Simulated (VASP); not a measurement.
A run of VASP 6.6.1 is set up as follows.

File INCAR:

```
SYSTEM = MnS
PREC = Accurate
ENCUT = 520
EDIFF = 1E-6
ISMEAR = 0
SIGMA = 0.05
LREAL = .FALSE.
LASPH = .TRUE.
NELM = 100
ALGO = Normal
ISIF = 2
LWAVE = .FALSE.
LCHARG = .TRUE.
GGA = PE
LELF = .TRUE.
LVHAR = .TRUE.
NBANDS = 16
```

The input KPOINTS:

```
Automatic mesh
0
G
  12 12 12
  0 0 0
```

Contents of POSCAR:

```
MnS
1.0
    0.0000000000      2.3142862810      2.3142862810
    2.3142862810      0.0000000000      2.3142862810
    2.3142862810      2.3142862810      0.0000000000
Mn S
1 1
Direct
    0.0000000000      0.0000000000      0.0000000000
    0.5000000000      0.5000000000      0.5000000000
```

Potentials or basis: VASP PAW PBE potentials, release 64 (Mn_pv, S).

The run is started by

```console
$ cat potpaw_PBE.64/Mn_pv/POTCAR potpaw_PBE.64/S/POTCAR > POTCAR
$ mpirun -np 1 vasp_std > vasp.out
```

**Question.** What does it give for the pressure?

**Answer.** 7.1 GPa.

Caveat: the run has no spin polarisation; semilocal functionals often make such compounds metallic where correlation or magnetic order opens a gap, which also shifts bond lengths. Spin polarisation is off, so any magnetic state and its effect on volume and gap are missing.

Run time: the PBE single point behind this (2 atoms in its input) took 17 s (wall time) on one MPI rank of Intel Xeon Platinum 8488C (Sapphire Rapids). The host was shared, so the time is rough.
